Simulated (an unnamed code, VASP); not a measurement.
# Ca: VASP beside the unnamed code

The input POSCAR:

```
Ca
1.0
   -2.1840000000      2.1840000000      2.2960000000
    2.1840000000     -2.1840000000      2.2960000000
    2.1840000000      2.1840000000     -2.2960000000
Ca
1
Direct
    0.0000000000      0.0000000000      0.0000000000
```

The input INCAR.step1:

```
PREC = Accurate ; ENCUT = 550
ISMEAR = 0 ; SIGMA = 0.15
LREAL = False ; LASPH = True
NELM = 120 ; NBANDS = 11
GGA = PE ; ALGO = Normal
EDIFF = 1E-5 ; LWAVE = True
LCHARG = False ; GGA_COMPAT = False
```

The input INCAR.step2:

```
PREC = Accurate ; ENCUT = 550
EDIFF = 1E-6 ; ISMEAR = 0
SIGMA = 0.15 ; LREAL = False
LASPH = True ; NELM = 120
ALGO = Normal ; ISIF = 2
LWAVE = False ; LCHARG = False
METAGGA = R2SCAN ; LMIXTAU = True
NBANDS = 11 ; ISTART = 1
GGA_COMPAT = False
```

Contents of KPOINTS:

```
Automatic mesh
0
Gamma
  16 16 16
```

Input for the unnamed code:

```yaml
crystal:
  lattice:
    - [-2.184, 2.184, 2.296]
    - [2.184, -2.184, 2.296]
    - [2.184, 2.184, -2.296]
  atoms:
    - { symbol: Ca, position: [0.0, 0.0, 0.0] }
basis:
  ecutwfc: 500
kpoints:
  mp_grid: { grid: [16, 16, 16] }
hamiltonian:
  xc: r2scan
scf:
  occupations: { method: gaussian, width: 0.15 }
output:
  forces: true
  stress: true
  eigenvalues: true
```

Change from the starting cell: strain -0.025 along x and y, +0.025 along z, atoms carried along.

Alike in both runs: task single point; functional r2SCAN; k mesh 16 × 16 × 16; occupations gaussian, width 0.15 eV; no spin polarisation.

```csv
,VASP,unnamed code
version,VASP 6.6.1,unnamed code
potentials or method,"VASP PAW PBE potentials, release 64 (Ca_sv)","scalar-relativistic, plane waves, PAW"
plane-wave cutoff (eV),550,500
valence electrons in the cell,10,10
```

|  | VASP | unnamed code | unnamed code less VASP |
| --- | --- | --- | --- |
| gap on the k mesh at the Fermi level (eV) | none | none | - |
| pressure (GPa) | -0.2 | -0.2 | -0.05 |
| traceless stress, the component that is largest in VASP (GPa) | 0.06 | 0.06 | -0.001 |

VASP's potentials were made for PBE, not for r2SCAN. A gap of «none» marks a metal or a gap that the smearing closes. With one functional, cell and mesh, what is left measures potentials, basis and numerics.

Cost of the runs:

|  | VASP | unnamed code |
| --- | --- | --- |
| wall time | not given | 16 s |
| run on | 1 core | 1 thread |
| processor | virtual AMD Turin | Arm Neoverse V1 |
| launch command | `mpirun -np 1 vasp_std > vasp.out` | `dft run input.yaml --threads 1 --pin off --max-ram 2560MiB --backend cpu --events-out ev --progress --plain --runs-dir out` |

Each time is that of a single run on a host shared with other jobs, which can slow it. A run may also have computed things that aren't shown. The unnamed code was a development build.
